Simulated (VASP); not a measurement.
# HgTe (F-43m) in VASP: relaxation of cell and atoms with LDA

Aim: the relaxation of cell and atoms of HgTe with LDA.

Everything below comes from runs of VASP 6.6.1. Logs are shortened: lines on timing, memory, paths and dates and some standing lists are left out, and cuts for length are marked.

### 1 The cell of the first run

Symmetry: F-43m, No. 216, cubic system. Conventional cell: a = 6.429 Å, b = 6.429 Å, c = 6.429 Å, α = 90.00°, β = 90.00°, γ = 90.00°. Within 3.7 Å of Hg (site symmetry -43m) lie 4 Te at 2.78 Å. Te (site symmetry -43m) has 4 Hg at 2.78 Å within 3.7 Å.

### 2 Relaxation of cell and atoms, LDA

INCAR

```
ALGO = Normal
EDIFF = 1E-7
EDIFFG = -0.002
ENCUT = 500
GGA = CA
GGA_COMPAT = F
IBRION = 2
ISIF = 3
ISMEAR = -1
LASPH = T
LCHARG = F
LREAL = F
LWAVE = F
NELM = 120
NELMIN = 4
NSW = 100
PREC = Accurate
SIGMA = 0.1
```

KPOINTS

```
k-points
0
Gamma
  10 10 10
```

POSCAR

```
HgTe
1.0
    3.2145000000      3.2145000000      0.0000000000
   -3.2145000000      3.2145000000      0.0000000000
    0.0000000000      3.2145000000      3.2145000000
Hg Te
1 1
Direct
    0.0000000000      0.0000000000      0.0000000000
    0.7500000000      0.2500000000      0.5000000000
```

Potentials or basis: VASP PAW LDA potentials, release 64 (Hg, Te).

Run with:

```sh
> cat potpaw_LDA.64/Hg/POTCAR potpaw_LDA.64/Te/POTCAR > POTCAR
> mpirun -np 1 vasp_std > vasp.out
```

OUTCAR:

```text
EDIFF = 1E-7
   EDIFFG = -0.002
   ENCUT = 500
   GGA = CA
   IBRION = 2
   ISIF = 3
   ISMEAR = -1
   LASPH = T
   LREAL = F
   NELM = 120
   NELMIN = 4
   NSW = 100
   PREC = Accurate

 ion  position               nearest neighbor table
   1  0.000  0.000  0.000-   2 2.78   2 2.78   2 2.78   2 2.78
   2  0.750  0.250  0.500-   1 2.78   1 2.78   1 2.78   1 2.78

  LATTYP: Found a face centered cubic cell.
 ALAT       =     6.4290000000

  Lattice vectors:

 A1 = (   0.0000000000,   3.2145000000,   3.2145000000)
 A2 = (   3.2145000000,   0.0000000000,   3.2145000000)
 A3 = (   3.2145000000,   3.2145000000,   0.0000000000)

Analysis of symmetry for initial positions (statically):
=====================================================================
 Subroutine PRICEL returns:
 Original cell was already a primitive cell.

 Routine SETGRP: Setting up the symmetry group for a
 face centered cubic supercell.

 Subroutine GETGRP returns: Found 24 space group operations
 (whereof 24 operations were pure point group operations)
 out of a pool of 48 trial point group operations.

The static configuration has the point symmetry T_d .

Analysis of symmetry for dynamics (positions and initial velocities):
=====================================================================
 Subroutine PRICEL returns:
 Original cell was already a primitive cell.

 Routine SETGRP: Setting up the symmetry group for a
 face centered cubic supercell.

 Subroutine GETGRP returns: Found 24 space group operations
 (whereof 24 operations were pure point group operations)
 out of a pool of 48 trial point group operations.

The dynamic configuration has the point symmetry T_d .

 Subroutine INISYM returns: Found 24 space group operations
 (whereof 24 operations are pure point group operations),
 and found     1 'primitive' translations

----------------------------------------------------------------------------------------

                                     Primitive cell

  volume of cell :      66.4309

  direct lattice vectors                    reciprocal lattice vectors
     3.214500000  3.214500000  0.000000000     0.155545186  0.155545186 -0.155545186
    -3.214500000  3.214500000  0.000000000    -0.155545186  0.155545186 -0.155545186
     0.000000000  3.214500000  3.214500000     0.000000000  0.000000000  0.311090372

  length of vectors
     4.545989496  4.545989496  4.545989496     0.269412165  0.269412165  0.311090372

[... 102 lines left out ...]
  Fermi-wavevector in a.u.,A,eV,Ry     =   1.059357  2.001894 15.268958  1.122237
  Thomas-Fermi vector in A             =   2.194699
   LORBIT       =      0    0 simple, 1 ext, 2 COOP (PROOUT), +10 PAW based schemes
   GGA     = CA    functional components
   LHFCALC =     F    Hartree Fock is set to
   AEXX    =    0.0000 exact exchange contribution
   IVDW    =     0    specifies the selected vdW correction
   LEPSILON=     F    determine dielectric tensor
   LRPA    =     F    only Hartree local field effects (RPA)
 conjugate gradient relaxation of ions
 non-spin polarized calculation
  energy-cutoff  :      500.00
  volume of cell :       66.43
 maximum number of plane-waves:      1705
 NGX is ok and might be reduce to    36

--------------------------------------- Ionic step        1  -------------------------------------------

 number of electron      18.0000000 magnetization

 Free energy of the ion-electron system (eV)
  ---------------------------------------------------
  ext. energy  EPLUGINS =         0.00000000
  ---------------------------------------------------
  free energy    TOTEN  =        -5.03820043 eV

  energy without entropy =       -5.03629246  energy(sigma->0) =       -5.03724645

------------------------ aborting loop because EDIFF is reached ----------------------------------------

  FORCE on cell =-STRESS in cart. coord.  units (eV):
  Direction    XX          YY          ZZ          XY          YZ          ZX
  --------------------------------------------------------------------------------------
  -------------------------------------------------------------------------------------
  Total        0.1687918      0.1687918      0.1687918     -0.0000000      0.0000000     -0.0000000
  in kB        4.0709124      4.0709124      4.0709124     -0.0000000      0.0000000     -0.0000000
  external PRESSURE =       4.0709124 kB  Pullay stress =       0.0000000 kB
[... 59 lines left out ...]
--------------------------------------- Ionic step        3  -------------------------------------------

 number of electron      18.0000001 magnetization

 Free energy of the ion-electron system (eV)
  ---------------------------------------------------
  ext. energy  EPLUGINS =         0.00000000
  ---------------------------------------------------
  free energy    TOTEN  =        -5.03893546 eV

  energy without entropy =       -5.03696513  energy(sigma->0) =       -5.03795030

 E-fermi :   3.1752     XC(G=0):  -9.1334

 val. band max:        2.9841857395   @ k =   0.0000   0.0000   0.0000
 cond. band min:       3.4721448129   @ k =   0.1000   0.0000   0.0000
 fundamental gap:      0.4879590734
 Fermi energy:         3.1752349527

 k-point     1 :       0.0000    0.0000    0.0000
  band No.  band energies     occupation
      1      -9.1120      2.00000
      2      -4.4351      2.00000
      3      -4.4351      2.00000
      4      -4.4351      2.00000
      5      -3.8927      2.00000
      6      -3.8927      2.00000
      7       2.1352      1.99994
      8       2.9842      1.74215
      9       2.9842      1.74215
     10       2.9842      1.74215
     11       7.1286      0.00000
     12       7.1286      0.00000
     13       7.1286      0.00000
[... 354 lines left out ...]
  band No.  band energies     occupation
      1      -8.3720      2.00000
      2      -4.2555      2.00000
      3      -4.1776      2.00000
      4      -3.9784      2.00000
      5      -3.8755      2.00000
      6      -3.4209      2.00000
      7      -2.4922      2.00000
      8       0.0289      2.00000
      9       1.2386      2.00000
     10       5.1701      0.00000
     11       7.2355      0.00000
     12       9.4860      0.00000
     13       9.6042      0.00000

 [... further k-points ...]

------------------------ aborting loop because EDIFF is reached ----------------------------------------

  FORCE on cell =-STRESS in cart. coord.  units (eV):
  Direction    XX          YY          ZZ          XY          YZ          ZX
  --------------------------------------------------------------------------------------
  -------------------------------------------------------------------------------------
  Total       -0.0012511     -0.0012511     -0.0012511     -0.0000000      0.0000000      0.0000000
  in kB       -0.0299137     -0.0299137     -0.0299137     -0.0000000      0.0000000      0.0000000
  external PRESSURE =      -0.0299137 kB  Pullay stress =       0.0000000 kB
[... 17 lines left out ...]
  FREE ENERGIE OF THE ION-ELECTRON SYSTEM (eV)
  ---------------------------------------------------
  free  energy   TOTEN  =        -5.0389354603 eV

  energy  without entropy=       -5.0369651315  energy(sigma->0) =       -5.03795030

 reached required accuracy - stopping structural energy minimisation
```

It took 2.6 min on 1 thread of Intel Xeon (Emerald Rapids), shared host; peak memory 0.2 GiB.

What came out:

```yaml
Free_energy: -5.0389 eV
Relaxed_volume: 33.50 Å³/atom
Relaxed_cell: a = 4.559 Å, b = 4.559 Å, c = 4.559 Å, α = 60.00°, β = 60.00°, γ = 90.00°
Space_group_after_relaxing_to_0.1_Å: F-43m (No. 216)
Energy_gained_by_relaxing: 0.4 meV/atom
Ionic_steps: 3
Pressure_after_relaxing: 0.0 GPa
Band_gap_on_the_k_mesh: zero (filled and empty bands touch)
```

Step by step:
| step | energy change (eV) | largest force (eV/Å) | pressure (GPa) | volume (Å³) |
| --- | --- | --- | --- | --- |
| 1 | 0.0000 | 0.0000 | 0.41 | 66.43 |
| 2 | -0.0006 | 0.0000 | -0.16 | 67.25 |
| 3 | -0.0007 | 0.0000 | 0.00 | 67.01 |

Final structure:
```cif
data_structure
_symmetry_space_group_name_H-M 'P 1'
_symmetry_Int_Tables_number 1
_cell_length_a 4.5591
_cell_length_b 4.5591
_cell_length_c 4.5591
_cell_angle_alpha 60.000
_cell_angle_beta 60.000
_cell_angle_gamma 90.000
_cell_volume 67.01
loop_
_atom_site_label
_atom_site_type_symbol
_atom_site_fract_x
_atom_site_fract_y
_atom_site_fract_z
_atom_site_occupancy
Hg1 Hg 0.00000 0.00000 0.00000 1
Te1 Te 0.75000 0.25000 0.50000 1
```

Caveat: semilocal functionals underestimate gaps, and a narrow one can read as zero; spin-orbit coupling is left out, which moves the levels of the heavy elements.

The gap in the log of VASP goes by the Fermi energy; the results here count the filled bands.